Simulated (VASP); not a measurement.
# TaAu2 (I4_1/amd) in VASP: further runs

Runs on TaAu2. Level: PBE. Tasks: single point.

Program: VASP 6.6.1. These are calculated values, not measurements. Logs are shortened: lines on timing, memory, paths and dates and some standing lists are left out, and cuts for length are marked.

## 1. The cell of the first run

The structure is tetragonal, space group I4_1/amd (No. 141). The conventional cell has a = 3.964 Å, b = 3.964 Å, c = 13.783 Å, α = 90.00°, β = 90.00°, γ = 90.00°. Within 4.0 Å of Ta (site symmetry -4m2) lie 12 Au at 3.03 Å and 8 Ta at 3.96 to 3.98 Å. Within 3.1 Å of Au (site symmetry 2mm) lie 3 Au at 2.29 to 2.30 Å and 6 Ta at 3.03 Å.

## 2. Single point, PBE

INCAR

```
SYSTEM = TaAu2
  PREC = Accurate
  ENCUT = 520
  EDIFF = 1E-7
  ISMEAR = 0
  SIGMA = 0.1
  LREAL = .False.
  LASPH = .True.
  NELM = 100
  ALGO = Fast
  ISIF = 2
  LWAVE = .False.
  LCHARG = .True.
  GGA = PE
  LELF = .True.
  LVHAR = .True.
  NBANDS = 42
```

KPOINTS

```
Automatic mesh
0
Gamma
  6 6 6
  0 0 0
```

POSCAR

```
TaAu2
1.0
   -1.9821054806      1.9821054806      6.8917317558
    1.9821054806     -1.9821054806      6.8917317558
    1.9821054806      1.9821054806     -6.8917317558
Ta Au
2 4
Direct
    0.0000000000      0.0000000000      0.0000000000
    0.7500000000      0.2500000000      0.5000000000
    0.4165000000      0.4165000000      0.0000000000
    0.1665000000      0.6665000000      0.5000000000
    0.3335000000      0.8335000000      0.5000000000
    0.5835000000      0.5835000000      0.0000000000
```

Potentials or basis: VASP PAW PBE potentials, release 64 (Ta_pv, Au).

Command:

```console
$ cat potpaw_PBE.64/Ta_pv/POTCAR potpaw_PBE.64/Au/POTCAR > POTCAR
$ mpirun -np 1 vasp_std > vasp.out
```

OUTCAR:

```text
SYSTEM = TaAu2
   PREC = Accurate
   ENCUT = 520
   EDIFF = 1E-7
   ISMEAR = 0
   LREAL = .False.
   LASPH = .True.
   NELM = 100
   ISIF = 2
   GGA = PE

 ion  position               nearest neighbor table
   1  0.000  0.000  0.000-   6 3.03   6 3.03   6 3.03   3 3.03   6 3.03   3 3.03   3 3.03   3 3.03
                             5 3.03   4 3.03   5 3.03   4 3.03
   2  0.750  0.250  0.500-   5 3.03   5 3.03   5 3.03   4 3.03   5 3.03   4 3.03   4 3.03   4 3.03
                             6 3.03   6 3.03   3 3.03   3 3.03
   3  0.416  0.416  0.000-   5 2.29   5 2.29   6 2.30   1 3.03   1 3.03   1 3.03   1 3.03   2 3.03
                             2 3.03
   4  0.166  0.666  0.500-   6 2.29   6 2.29   5 2.30   2 3.03   2 3.03   2 3.03   2 3.03   1 3.03
                             1 3.03
   5  0.334  0.834  0.500-   3 2.29   3 2.29   4 2.30   2 3.03   2 3.03   2 3.03   2 3.03   1 3.03
                             1 3.03
   6  0.584  0.584  0.000-   4 2.29   4 2.29   3 2.30   1 3.03   1 3.03   1 3.03   1 3.03   2 3.03
                             2 3.03

  LATTYP: Found a body centered tetragonal cell.
 ALAT       =     3.9642109612
 C/A-ratio  =     3.4769752787

  Lattice vectors:

 A1 = (  -1.9821054806,   1.9821054806,   6.8917317558)
 A2 = (   1.9821054806,  -1.9821054806,   6.8917317558)
 A3 = (   1.9821054806,   1.9821054806,  -6.8917317558)

Analysis of symmetry for initial positions (statically):
=====================================================================
 Subroutine PRICEL returns:
 Original cell was already a primitive cell.

 Routine SETGRP: Setting up the symmetry group for a
 body centered tetragonal supercell.

 Subroutine GETGRP returns: Found 16 space group operations
 (whereof  8 operations were pure point group operations)
 out of a pool of 16 trial point group operations.

The static configuration has the point symmetry D_2d.
 The point group associated with its full space group is D_4h.

Analysis of symmetry for dynamics (positions and initial velocities):
=====================================================================
 Subroutine PRICEL returns:
 Original cell was already a primitive cell.

 Routine SETGRP: Setting up the symmetry group for a
 body centered tetragonal supercell.

 Subroutine GETGRP returns: Found 16 space group operations
 (whereof  8 operations were pure point group operations)
 out of a pool of 16 trial point group operations.

The dynamic configuration has the point symmetry D_2d.
 The point group associated with its full space group is D_4h.

 Subroutine INISYM returns: Found 16 space group operations
 (whereof  8 operations are pure point group operations),
 and found     1 'primitive' translations

----------------------------------------------------------------------------------------

                                     Primitive cell

  volume of cell :     108.3033

  direct lattice vectors                    reciprocal lattice vectors
    -1.982105481  1.982105481  6.891731756     0.000000000  0.252257009  0.072550705
     1.982105481 -1.982105481  6.891731756     0.252257009  0.000000000  0.072550705
     1.982105481  1.982105481 -6.891731756     0.252257009  0.252257009  0.000000000

  length of vectors
     7.439989978  7.439989978  7.439989978     0.262482768  0.262482768  0.356745283

  position of ions in fractional coordinates (direct lattice)
     0.000000000  0.000000000  0.000000000
     0.750000000  0.250000000  0.500000000
     0.416500000  0.416500000  0.000000000
     0.166500000  0.666500000  0.500000000
     0.333500000  0.833500000  0.500000000
     0.583500000  0.583500000  0.000000000

  ion indices of the primitive-cell ions
   primitive index   ion index
                 1           1
                 2           2
                 3           3
                 4           4
                 5           5
                 6           6

----------------------------------------------------------------------------------------

 KPOINTS: Automatic mesh

Automatic generation of k-mesh.
 Grid dimensions read from file:
 generate k-points for:    6    6    6

 Generating k-lattice:

  Cartesian coordinates                     Fractional coordinates (reciprocal lattice)
     0.000000000  0.042042835  0.012091784     0.166666667  0.000000000 -0.000000000
     0.042042835  0.000000000  0.012091784     0.000000000  0.166666667 -0.000000000
     0.042042835  0.042042835  0.000000000     0.000000000  0.000000000  0.166666667

  Length of vectors
     0.043747128  0.043747128  0.059457547

  Shift w.r.t. Gamma in fractional coordinates (k-lattice)
     0.000000000  0.000000000  0.000000000

 Subroutine IBZKPT returns following result:
 ===========================================

 Found     30 irreducible k-points:

 Following reciprocal coordinates:
            Coordinates               Weight
  0.000000  0.000000  0.000000      1.000000
  0.166667  0.000000 -0.000000      8.000000
  0.333333  0.000000 -0.000000      8.000000
  0.500000 -0.000000  0.000000      4.000000
  0.166667  0.166667  0.000000      8.000000
  0.333333  0.166667  0.000000     16.000000
[... 16 lines left out ...]
 -0.333333 -0.333333  0.166667      8.000000
 -0.166667 -0.333333  0.166667      8.000000
 [... further k-points ...]
   k-points           NKPTS =     30   k-points in BZ     NKDIM =     30   number of bands    NBANDS=     42
   number of dos      NEDOS =    301   number of ions     NIONS =      6
   total plane-waves  NPLWV = 175616
   dimension x,y,z NGX =    56 NGY =   56 NGZ =   56
   dimension x,y,z NGXF=   112 NGYF=  112 NGZF=  112
   ions per type =               2   4
   NGX,Y,Z   is equivalent  to a cutoff of  12.51, 12.51, 12.51 a.u.
   NGXF,Y,Z  is equivalent  to a cutoff of  25.03, 25.03, 25.03 a.u.
 SYSTEM =  TaAu2
   PREC   = accura    normal or accurate (medium, high low for compatibility)
   ISTART =      0    job   : 0-new  1-cont  2-samecut
   ICHARG =      2    charge: 1-file 2-atom 10-const
   ISPIN  =      1    spin polarized calculation?
   LNONCOLLINEAR =      F non collinear calculations
   LSORBIT =      F    spin-orbit coupling
   LASPH  =      T    aspherical Exc in radial PAW
   ENCUT  =  520.0 eV  38.22 Ry    6.18 a.u.  13.83 13.83 13.83*2*pi/ulx,y,z
   NELM   =    100;   NELMIN=  2; NELMDL= -5     # of ELM steps
   EDIFF  = 0.1E-06   stopping-criterion for ELM
   LREAL  =      F    real-space projection
   EDIFFG = 0.1E-05   stopping-criterion for IOM
   NSW    =      0    number of steps for IOM
   IBRION =     -1    ionic relax: 0-MD 1-quasi-New 2-CG
   NFREE  =      0    steps in history (QN), initial steepest desc. (CG)
   ISIF   =      2    stress and relaxation
   ISYM   =      2    0-nonsym 1-usesym 2-fastsym
   POTIM  = 0.5000    time-step for ionic-motion
   TEBEG  =    0.0;   TEEND  =   0.0 temperature during run
   PSTRESS=    0.0 pullay stress
   NELECT =      66.0000    total number of electrons
   NUPDOWN=      -1.0000    fix difference up-down
   EMIN   =  10.00;   EMAX   =-10.00  energy-range for DOS
   EFERMI =   0.00;   METHOD = LEGACY
   ISMEAR =     0;   SIGMA  =   0.10  broadening in eV -4-tet -1-fermi 0-gaus
   EFERMI_NEDOS =   21; number of points for ismear=-14 and -15
   IALGO  =     68    algorithm
   IMIX   =      4    mixing-type and parameters
     AMIX     =   0.40;   BMIX     =  1.00
     AMIX_MAG =   1.60;   BMIX_MAG =  1.00
  volume/ion in A,a.u.               =      18.05       121.81
  Fermi-wavevector in a.u.,A,eV,Ry     =   1.387955  2.622855 26.210539  1.926420
  Thomas-Fermi vector in A             =   2.512127
   LORBIT       =      0    0 simple, 1 ext, 2 COOP (PROOUT), +10 PAW based schemes
   GGA     = PE    functional components
   LHFCALC =     F    Hartree Fock is set to
   AEXX    =    0.0000 exact exchange contribution
   IVDW    =     0    specifies the selected vdW correction
   LEPSILON=     F    determine dielectric tensor
   LRPA    =     F    only Hartree local field effects (RPA)
 non-spin polarized calculation
 RMM-DIIS sequential band-by-band and
 Gauss-broadening in eV      SIGMA  =   0.10
  energy-cutoff  :      520.00
  volume of cell :      108.30
 maximum number of plane-waves:      2986
   NGX = 27   NGY = 27   NGZ = 27

 number of electron      66.0000004 magnetization

 Free energy of the ion-electron system (eV)
  ---------------------------------------------------
  ext. energy  EPLUGINS =         0.00000000
  ---------------------------------------------------
  free energy    TOTEN  =       -26.82385063 eV

  energy without entropy =      -26.78632181  energy(sigma->0) =      -26.80508622

 E-fermi :   8.5979     XC(G=0): -12.3791

 val. band max:        8.5708642522   @ k =  -0.3333   0.3333   0.0000
 cond. band min:       8.6229049059   @ k =  -0.3333   0.5000   0.3333
 fundamental gap:      0.0520406537
 Fermi energy:         8.5979036542

 k-point     1 :       0.0000    0.0000    0.0000
  band No.  band energies     occupation
      1     -27.0531      2.00000
      2     -27.0531      2.00000
      3     -27.0496      2.00000
      4     -27.0496      2.00000
      5     -26.9702      2.00000
      6     -26.9359      2.00000
[... 34 lines left out ...]
     41      13.8946      0.00000
     42      13.9921      0.00000

 k-point     2 :       0.1667    0.0000   -0.0000
  band No.  band energies     occupation
      1     -27.0589      2.00000
      2     -27.0566      2.00000
      3     -27.0531      2.00000
      4     -27.0494      2.00000
      5     -26.9675      2.00000
      6     -26.9371      2.00000
[... 34 lines left out ...]
     41      12.6484      0.00000
     42      13.9656      0.00000

 k-point     3 :       0.3333    0.0000   -0.0000
  band No.  band energies     occupation
      1     -27.0717      2.00000
      2     -27.0693      2.00000
      3     -27.0531      2.00000
      4     -27.0488      2.00000
      5     -26.9614      2.00000
      6     -26.9400      2.00000
[... 897 lines left out ...]
      4     -27.0550      2.00000
      5     -26.9588      2.00000
      6     -26.9444      2.00000
[... 34 lines left out ...]
     41      11.7729      0.00000
     42      13.8982      0.00000

 k-point    24 :      -0.1667   -0.3333    0.1667
  band No.  band energies     occupation
      1     -27.0595      2.00000
      2     -27.0560      2.00000
      3     -27.0532      2.00000
      4     -27.0492      2.00000
      5     -26.9634      2.00000
      6     -26.9411      2.00000
[... 34 lines left out ...]
     41      13.0212      0.00000
     42      13.4376      0.00000

 [... further k-points ...]

------------------------ aborting loop because EDIFF is reached ----------------------------------------

  FORCE on cell =-STRESS in cart. coord.  units (eV):
  Direction    XX          YY          ZZ          XY          YZ          ZX
  --------------------------------------------------------------------------------------
  -------------------------------------------------------------------------------------
  Total       17.9785431     17.9785431     42.9990521      0.0000000     -0.0000000      0.0000000
  in kB      265.9642086    265.9642086    636.1032037      0.0000000     -0.0000000      0.0000000
  external PRESSURE =     389.3438736 kB  Pullay stress =       0.0000000 kB

 VOLUME and BASIS-vectors are now :
 -----------------------------------------------------------------------------
  energy-cutoff  :      520.00
  volume of cell :      108.30
      direct lattice vectors                 reciprocal lattice vectors
    -1.982105481  1.982105481  6.891731756     0.000000000  0.252257009  0.072550705
     1.982105481 -1.982105481  6.891731756     0.252257009  0.000000000  0.072550705
     1.982105481  1.982105481 -6.891731756     0.252257009  0.252257009  0.000000000

 POSITION                                       TOTAL-FORCE (eV/Angst)
 -----------------------------------------------------------------------------------
      0.00000      0.00000      0.00000         0.000000      0.000000      0.000000
     -0.00000      1.98211      3.44587         0.000000      0.000000      0.000000
      0.00000      0.00000      5.74081         0.000000     -0.000000      0.454986
      1.98211      0.00000      2.29495        -0.000000      0.000000      0.454986
      1.98211      0.00000      4.59679        -0.000000      0.000000     -0.454986
      0.00000      0.00000      8.04265         0.000000     -0.000000     -0.454986
 -----------------------------------------------------------------------------------
    total drift:                               -0.000000     -0.000000      0.000000

  FREE ENERGIE OF THE ION-ELECTRON SYSTEM (eV)
  ---------------------------------------------------
  free  energy   TOTEN  =       -26.8238506257 eV

  energy  without entropy=      -26.7863218139  energy(sigma->0) =      -26.80508622
```

Run time: 6 min. Hardware: 1 thread of AMD EPYC 9R45 (Zen 5), shared host; peak memory 0.44 GiB.

Results:

```
Free energy            : -26.8239 eV
Pressure               : 38.9 GPa
Largest force          : 0.455 eV/Å
Band gap on the k mesh : zero (bands 33 and 34 overlap by 1.37 eV)
```

Forces on the atoms (eV/Å):
```
Ta   0.000  0.000  0.000
Ta   0.000  0.000  0.000
Au   0.000  0.000  0.455
Au   0.000  0.000  0.455
Au   0.000  0.000 -0.455
Au   0.000  0.000 -0.455
```

Caveat: the stress differs along the axes, from 27 to 64 GPa; spin-orbit coupling is left out, which moves the levels of the heavy elements.

## 3. Single point, PBE

This run uses another cell than the first one, of 18.54 Å³/atom.

INCAR

```
PREC = Accurate ; ENCUT = 520
EDIFF = 1E-6 ; ISMEAR = 0
SIGMA = 0.1 ; LREAL = False
LASPH = True ; NELM = 80
ALGO = Fast ; ISIF = 2
LWAVE = False ; LCHARG = False
GGA = PE ; NBANDS = 42
```

KPOINTS

```
regular mesh
0
Gamma
  6 6 6
```

POSCAR

```
TaAu2
1.0
   -1.4716264603      1.4716264603     12.8426681889
    1.4716264603     -1.4716264603     12.8426681889
    1.4716264603      1.4716264603    -12.8426681889
Ta Au
2 4
Direct
    0.0000000000      0.0000000000      0.0000000000
    0.7500000000      0.2500000000      0.5000000000
    0.4231194444      0.4231194444      0.0000000000
    0.1731194444      0.6731194444      0.5000000000
    0.3268805556      0.8268805556      0.5000000000
    0.5768805556      0.5768805556      0.0000000000
```

Potentials or basis: VASP PAW PBE potentials, release 64 (Ta_pv, Au).

Command:

```console
$ cat potpaw_PBE.64/Ta_pv/POTCAR potpaw_PBE.64/Au/POTCAR > POTCAR
$ mpirun -np 1 vasp_std > vasp.out
```

It took 33 min on 1 thread of AMD EPYC 9R45 (Zen 5), shared host; peak memory 1.7 GiB.

It converged, with:

- Free energy: -36.6558 eV
- Pressure: -0.2 GPa
- Band gap on the k mesh: zero (bands 33 and 34 overlap by 3.37 eV)

Stress tensor (GPa, compression positive):
```
-0.21  0.00  0.00
 0.00 -0.21  0.00
 0.00  0.00 -0.13
```

Levels at points of the mesh, in eV from the Fermi level:
| k point | band 31 | band 32 | band 33 | band 34 | band 35 | band 36 | band 37 | band 38 |
| --- | --- | --- | --- | --- | --- | --- | --- | --- |
| (0.00, 0.00, 0.00) | -2.81 | -1.74 | -1.73 | -0.12 | 1.00 | 1.29 | 2.71 | 2.71 |
| (0.50, 0.00, 0.00) | -1.04 | -0.99 | -0.74 | -0.52 | -0.46 | 0.72 | 0.90 | 2.03 |
| (0.50, 0.50, 0.00) | -0.17 | -0.17 | 2.27 | 2.27 | 2.32 | 2.32 | 2.73 | 2.73 |
| (0.50, 0.50, 0.50) | -1.76 | -1.76 | -1.11 | -1.11 | 1.05 | 1.05 | 2.56 | 2.56 |

Caveat: spin-orbit coupling is left out, which moves the levels of the heavy elements.

The gap in the log of VASP goes by the Fermi energy; the results here count the filled bands.